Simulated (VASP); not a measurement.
# GeMo (Pm-3m) in VASP: single point with PBE

Aim: the single point of GeMo with PBE.

Program: VASP 6.6.1. These are calculated values, not measurements. Logs are shortened: lines on timing, memory, paths and dates and some standing lists are left out, and cuts for length are marked.

## Step 1: The cell of the first run

Symmetry: Pm-3m, No. 221, cubic system. Conventional cell: a = 3.126 Å, b = 3.126 Å, c = 3.126 Å, α = 90.00°, β = 90.00°, γ = 90.00°. Ge (site symmetry m-3m) has 8 Mo at 2.71 Å and 6 Ge at 3.13 Å within 3.6 Å. Mo (site symmetry m-3m) has 8 Ge at 2.71 Å and 6 Mo at 3.13 Å within 3.6 Å.

## Step 2: Single point, PBE

The input, INCAR:

```
SYSTEM = GeMo
PREC = Accurate
ENCUT = 520
EDIFF = 1E-6
ISMEAR = 0
SIGMA = 0.1
LREAL = .FALSE.
LASPH = .TRUE.
NELM = 80
ALGO = Normal
ISIF = 2
LWAVE = .FALSE.
LCHARG = .TRUE.
GGA = PE
LELF = .TRUE.
LVHAR = .TRUE.
NBANDS = 21
```

The input, KPOINTS:

```
Automatic mesh
0
G
  18 18 18
  0 0 0
```

The input, POSCAR:

```
GeMo
1.0
    3.1261978792      0.0000000000      0.0000000000
    0.0000000000      3.1261978792      0.0000000000
    0.0000000000      0.0000000000      3.1261075611
Ge Mo
1 1
Direct
    0.5000000000      0.5000000000      0.0000000000
    0.0000000000      0.0000000000      0.5000000000
```

Potentials or basis: VASP PAW PBE potentials, release 64 (Ge_d, Mo_sv).

Run with:

```sh
> cat potpaw_PBE.64/Ge_d/POTCAR potpaw_PBE.64/Mo_sv/POTCAR > POTCAR
> mpirun -np 1 vasp_std > vasp.out
```

OUTCAR:

```text
SYSTEM = GeMo
   PREC = Accurate
   ENCUT = 520
   EDIFF = 1E-6
   ISMEAR = 0
   LREAL = .FALSE.
   LASPH = .TRUE.
   NELM = 80
   ISIF = 2
   GGA = PE

 ion  position               nearest neighbor table
   1  0.500  0.500  0.000-   2 2.71   2 2.71   2 2.71   2 2.71   2 2.71   2 2.71   2 2.71   2 2.71

   2  0.000  0.000  0.500-   1 2.71   1 2.71   1 2.71   1 2.71   1 2.71   1 2.71   1 2.71   1 2.71

  LATTYP: Found a simple tetragonal cell.
 ALAT       =     3.1261978792
 C/A-ratio  =     0.9999711093

  Lattice vectors:

 A1 = (   3.1261978792,   0.0000000000,   0.0000000000)
 A2 = (   0.0000000000,   3.1261978792,   0.0000000000)
 A3 = (   0.0000000000,   0.0000000000,   3.1261075611)

Analysis of symmetry for initial positions (statically):
=====================================================================
 Subroutine PRICEL returns:
 Original cell was already a primitive cell.

 Routine SETGRP: Setting up the symmetry group for a
 simple tetragonal supercell.

 Subroutine GETGRP returns: Found 16 space group operations
 (whereof 16 operations were pure point group operations)
 out of a pool of 16 trial point group operations.

The static configuration has the point symmetry D_4h.

Analysis of symmetry for dynamics (positions and initial velocities):
=====================================================================
 Subroutine PRICEL returns:
 Original cell was already a primitive cell.

 Routine SETGRP: Setting up the symmetry group for a
 simple tetragonal supercell.

 Subroutine GETGRP returns: Found 16 space group operations
 (whereof 16 operations were pure point group operations)
 out of a pool of 16 trial point group operations.

The dynamic configuration has the point symmetry D_4h.

 Subroutine INISYM returns: Found 16 space group operations
 (whereof 16 operations are pure point group operations),
 and found     1 'primitive' translations

----------------------------------------------------------------------------------------

                                     Primitive cell

  volume of cell :      30.5518

  direct lattice vectors                    reciprocal lattice vectors
     3.126197879  0.000000000  0.000000000     0.319877384  0.000000000  0.000000000
     0.000000000  3.126197879  0.000000000     0.000000000  0.319877384  0.000000000
     0.000000000  0.000000000  3.126107561     0.000000000  0.000000000  0.319886626

  length of vectors
     3.126197879  3.126197879  3.126107561     0.319877384  0.319877384  0.319886626

  position of ions in fractional coordinates (direct lattice)
     0.500000000  0.500000000  0.000000000
     0.000000000  0.000000000  0.500000000

  ion indices of the primitive-cell ions
   primitive index   ion index
                 1           1
                 2           2

----------------------------------------------------------------------------------------

 KPOINTS: Automatic mesh

Automatic generation of k-mesh.
 Grid dimensions read from file:
 generate k-points for:   18   18   18

 Generating k-lattice:

  Cartesian coordinates                     Fractional coordinates (reciprocal lattice)
     0.017770966  0.000000000  0.000000000     0.055555556  0.000000000  0.000000000
     0.000000000  0.017770966  0.000000000     0.000000000  0.055555556  0.000000000
     0.000000000  0.000000000  0.017771479     0.000000000  0.000000000  0.055555556

  Length of vectors
     0.017770966  0.017770966  0.017771479

  Shift w.r.t. Gamma in fractional coordinates (k-lattice)
     0.000000000  0.000000000  0.000000000

 Subroutine IBZKPT returns following result:
 ===========================================

 Found    550 irreducible k-points:

 Following reciprocal coordinates:
            Coordinates               Weight
  0.000000  0.000000  0.000000      1.000000
  0.055556  0.000000  0.000000      4.000000
  0.111111  0.000000  0.000000      4.000000
  0.166667  0.000000  0.000000      4.000000
  0.222222  0.000000  0.000000      4.000000
  0.277778  0.000000  0.000000      4.000000
[... 16 lines left out ...]
  0.277778  0.111111  0.000000      8.000000
  0.333333  0.111111  0.000000      8.000000
 [... further k-points ...]
   k-points           NKPTS =    550   k-points in BZ     NKDIM =    550   number of bands    NBANDS=     21
   number of dos      NEDOS =    301   number of ions     NIONS =      2
   total plane-waves  NPLWV =  13824
   dimension x,y,z NGX =    24 NGY =   24 NGZ =   24
   dimension x,y,z NGXF=    48 NGYF=   48 NGZF=   48
   ions per type =               1   1
   NGX,Y,Z   is equivalent  to a cutoff of  12.76, 12.76, 12.76 a.u.
   NGXF,Y,Z  is equivalent  to a cutoff of  25.53, 25.53, 25.53 a.u.
 SYSTEM =  GeMo
   PREC   = accura    normal or accurate (medium, high low for compatibility)
   ISTART =      0    job   : 0-new  1-cont  2-samecut
   ICHARG =      2    charge: 1-file 2-atom 10-const
   ISPIN  =      1    spin polarized calculation?
   LNONCOLLINEAR =      F non collinear calculations
   LSORBIT =      F    spin-orbit coupling
   LASPH  =      T    aspherical Exc in radial PAW
   ENCUT  =  520.0 eV  38.22 Ry    6.18 a.u.   5.81  5.81  5.81*2*pi/ulx,y,z
   NELM   =     80;   NELMIN=  2; NELMDL= -5     # of ELM steps
   EDIFF  = 0.1E-05   stopping-criterion for ELM
   LREAL  =      F    real-space projection
   EDIFFG = 0.1E-04   stopping-criterion for IOM
   NSW    =      0    number of steps for IOM
   IBRION =     -1    ionic relax: 0-MD 1-quasi-New 2-CG
   NFREE  =      0    steps in history (QN), initial steepest desc. (CG)
   ISIF   =      2    stress and relaxation
   ISYM   =      2    0-nonsym 1-usesym 2-fastsym
   POTIM  = 0.5000    time-step for ionic-motion
   TEBEG  =    0.0;   TEEND  =   0.0 temperature during run
   PSTRESS=    0.0 pullay stress
   NELECT =      28.0000    total number of electrons
   NUPDOWN=      -1.0000    fix difference up-down
   EMIN   =  10.00;   EMAX   =-10.00  energy-range for DOS
   EFERMI =   0.00;   METHOD = LEGACY
   ISMEAR =     0;   SIGMA  =   0.10  broadening in eV -4-tet -1-fermi 0-gaus
   EFERMI_NEDOS =   21; number of points for ismear=-14 and -15
   IALGO  =     38    algorithm
   IMIX   =      4    mixing-type and parameters
     AMIX     =   0.40;   BMIX     =  1.00
     AMIX_MAG =   1.60;   BMIX_MAG =  1.00
  volume/ion in A,a.u.               =      15.28       103.09
  Fermi-wavevector in a.u.,A,eV,Ry     =   1.590188  3.005020 34.405037  2.528699
  Thomas-Fermi vector in A             =   2.688922
   LORBIT       =      0    0 simple, 1 ext, 2 COOP (PROOUT), +10 PAW based schemes
   GGA     = PE    functional components
   LHFCALC =     F    Hartree Fock is set to
   AEXX    =    0.0000 exact exchange contribution
   IVDW    =     0    specifies the selected vdW correction
   LEPSILON=     F    determine dielectric tensor
   LRPA    =     F    only Hartree local field effects (RPA)
 non-spin polarized calculation
 Gauss-broadening in eV      SIGMA  =   0.10
  energy-cutoff  :      520.00
  volume of cell :       30.55
 maximum number of plane-waves:       844
 NGX is ok and might be reduce to    24

 number of electron      28.0000023 magnetization

 Free energy of the ion-electron system (eV)
  ---------------------------------------------------
  ext. energy  EPLUGINS =         0.00000000
  ---------------------------------------------------
  free energy    TOTEN  =       -15.19756313 eV

  energy without entropy =      -15.18496171  energy(sigma->0) =      -15.19126242

 E-fermi :  10.7732     XC(G=0): -12.9682

 val. band max:       10.7642977153   @ k =   0.5000   0.2778   0.1667
 cond. band min:      10.7745124330   @ k =   0.3889   0.0556   0.3333
 fundamental gap:      0.0102147177
 Fermi energy:        10.7732427159

 k-point     1 :       0.0000    0.0000    0.0000
  band No.  band energies     occupation
      1     -50.0069      2.00000
      2     -23.9911      2.00000
      3     -23.9911      2.00000
      4     -23.9910      2.00000
      5     -13.5588      2.00000
      6     -13.5588      2.00000
[... 13 lines left out ...]
     20      22.3420      0.00000
     21      22.3421      0.00000

 k-point     2 :       0.0556    0.0000    0.0000
  band No.  band energies     occupation
      1     -50.0062      2.00000
      2     -24.0005      2.00000
      3     -23.9903      2.00000
      4     -23.9903      2.00000
      5     -13.5586      2.00000
      6     -13.5567      2.00000
[... 13 lines left out ...]
     20      22.1215      0.00000
     21      22.5052      0.00000

 k-point     3 :       0.1111    0.0000    0.0000
  band No.  band energies     occupation
      1     -50.0042      2.00000
      2     -24.0277      2.00000
      3     -23.9882      2.00000
      4     -23.9881      2.00000
      5     -13.5581      2.00000
      6     -13.5505      2.00000
[... 13 lines left out ...]
     20      21.5668      0.00000
     21      23.0631      0.00000

 k-point     4 :       0.1667    0.0000    0.0000
  band No.  band energies     occupation
      1     -50.0010      2.00000
      2     -24.0691      2.00000
      3     -23.9849      2.00000
      4     -23.9848      2.00000
      5     -13.5572      2.00000
      6     -13.5410      2.00000
[... 13 lines left out ...]
     20      20.8606      0.00000
     21      24.0946      0.00000

 k-point     5 :       0.2222    0.0000    0.0000
  band No.  band energies     occupation
      1     -49.9971      2.00000
      2     -24.1195      2.00000
      3     -23.9808      2.00000
      4     -23.9808      2.00000
      5     -13.5562      2.00000
      6     -13.5294      2.00000
[... 13 lines left out ...]
     20      20.6568      0.00000
     21      25.4869      0.00000

 k-point     6 :       0.2778    0.0000    0.0000
  band No.  band energies     occupation
      1     -49.9930      2.00000
      2     -24.1727      2.00000
      3     -23.9765      2.00000
      4     -23.9764      2.00000
      5     -13.5550      2.00000
      6     -13.5171      2.00000
[... 13 lines left out ...]
     20      20.7218      0.00000
     21      25.1941      0.00000

 k-point     7 :       0.3333    0.0000    0.0000
  band No.  band energies     occupation
      1     -49.9892      2.00000
      2     -24.2223      2.00000
      3     -23.9724      2.00000
      4     -23.9724      2.00000
      5     -13.5540      2.00000
      6     -13.5134      2.00000
[... 13 lines left out ...]
     20      20.6713      0.00000
     21      24.0730      0.00000
[... 291 lines left out ...]
      1     -50.0014      2.00000
      2     -24.0270      2.00000
      3     -24.0219      2.00000
      4     -23.9851      2.00000
      5     -13.5536      2.00000
      6     -13.5460      2.00000
[... 13 lines left out ...]
     20      21.9777      0.00000
     21      22.8472      0.00000

 k-point    21 :       0.1667    0.1111    0.0000
  band No.  band energies     occupation
      1     -49.9983      2.00000
      2     -24.0658      2.00000
      3     -24.0205      2.00000
      4     -23.9818      2.00000
      5     -13.5518      2.00000
      6     -13.5377      2.00000
[... 13 lines left out ...]
     20      22.0007      0.00000
     21      23.6979      0.00000

 k-point    22 :       0.2222    0.1111    0.0000
  band No.  band energies     occupation
      1     -49.9944      2.00000
      2     -24.1156      2.00000
      3     -24.0161      2.00000
      4     -23.9776      2.00000
      5     -13.5506      2.00000
      6     -13.5265      2.00000
[... 13 lines left out ...]
     20      21.9788      0.00000
     21      24.9054      0.00000

 k-point    23 :       0.2778    0.1111    0.0000
  band No.  band energies     occupation
      1     -49.9903      2.00000
      2     -24.1683      2.00000
      3     -24.0114      2.00000
      4     -23.9732      2.00000
      5     -13.5494      2.00000
      6     -13.5153      2.00000
[... 13 lines left out ...]
     20      22.0227      0.00000
     21      23.8555      0.00000

 k-point    24 :       0.3333    0.1111    0.0000
  band No.  band energies     occupation
      1     -49.9865      2.00000
      2     -24.2175      2.00000
      3     -24.0069      2.00000
      4     -23.9690      2.00000
      5     -13.5484      2.00000
      6     -13.5172      2.00000
[... 13 lines left out ...]
     20      22.0487      0.00000
     21      22.6567      0.00000

 [... further k-points ...]

------------------------ aborting loop because EDIFF is reached ----------------------------------------

  FORCE on cell =-STRESS in cart. coord.  units (eV):
  Direction    XX          YY          ZZ          XY          YZ          ZX
  --------------------------------------------------------------------------------------
  -------------------------------------------------------------------------------------
  Total        0.0753834      0.0753834      0.0758981      0.0000000      0.0000000      0.0000000
  in kB        3.9532041      3.9532041      3.9801982      0.0000000      0.0000000      0.0000000
  external PRESSURE =       3.9622021 kB  Pullay stress =       0.0000000 kB

 VOLUME and BASIS-vectors are now :
 -----------------------------------------------------------------------------
  energy-cutoff  :      520.00
  volume of cell :       30.55
      direct lattice vectors                 reciprocal lattice vectors
     3.126197879  0.000000000  0.000000000     0.319877384  0.000000000  0.000000000
     0.000000000  3.126197879  0.000000000     0.000000000  0.319877384  0.000000000
     0.000000000  0.000000000  3.126107561     0.000000000  0.000000000  0.319886626

 POSITION                                       TOTAL-FORCE (eV/Angst)
 -----------------------------------------------------------------------------------
      1.56310      1.56310      0.00000         0.000000      0.000000      0.000000
      0.00000      0.00000      1.56305         0.000000      0.000000      0.000000
 -----------------------------------------------------------------------------------
    total drift:                                0.000000     -0.000000     -0.000000

  FREE ENERGIE OF THE ION-ELECTRON SYSTEM (eV)
  ---------------------------------------------------
  free  energy   TOTEN  =       -15.1975631261 eV

  energy  without entropy=      -15.1849617070  energy(sigma->0) =      -15.19126242
```

It took 67 s on 1 thread of Intel Xeon 6975P-C (Granite Rapids), shared host; peak memory 0.42 GiB.

Results:

* Free energy: -15.1976 eV
* Pressure: 0.4 GPa
* Band gap on the k mesh: zero (bands 14 and 15 overlap by 3.48 eV)

Levels at points of the mesh, in eV from the Fermi level:
| k point | band 12 | band 13 | band 14 | band 15 | band 16 | band 17 |
| --- | --- | --- | --- | --- | --- | --- |
| (0.00, 0.00, 0.00) | -3.01 | 1.17 | 1.17 | 1.17 | 2.61 | 2.61 |
| (0.50, 0.00, 0.00) | -2.30 | -1.72 | -1.72 | 1.36 | 2.89 | 7.29 |
| (0.50, 0.50, 0.00) | -3.24 | -2.52 | -0.31 | -0.31 | 2.67 | 3.28 |
| (0.00, 0.00, 0.50) | -2.30 | -1.72 | -1.72 | 1.36 | 2.89 | 7.29 |
| (0.50, 0.00, 0.50) | -3.24 | -2.52 | -0.31 | -0.31 | 2.67 | 3.28 |
| (0.50, 0.50, 0.50) | -5.46 | -5.05 | 2.78 | 2.78 | 4.27 | 4.27 |
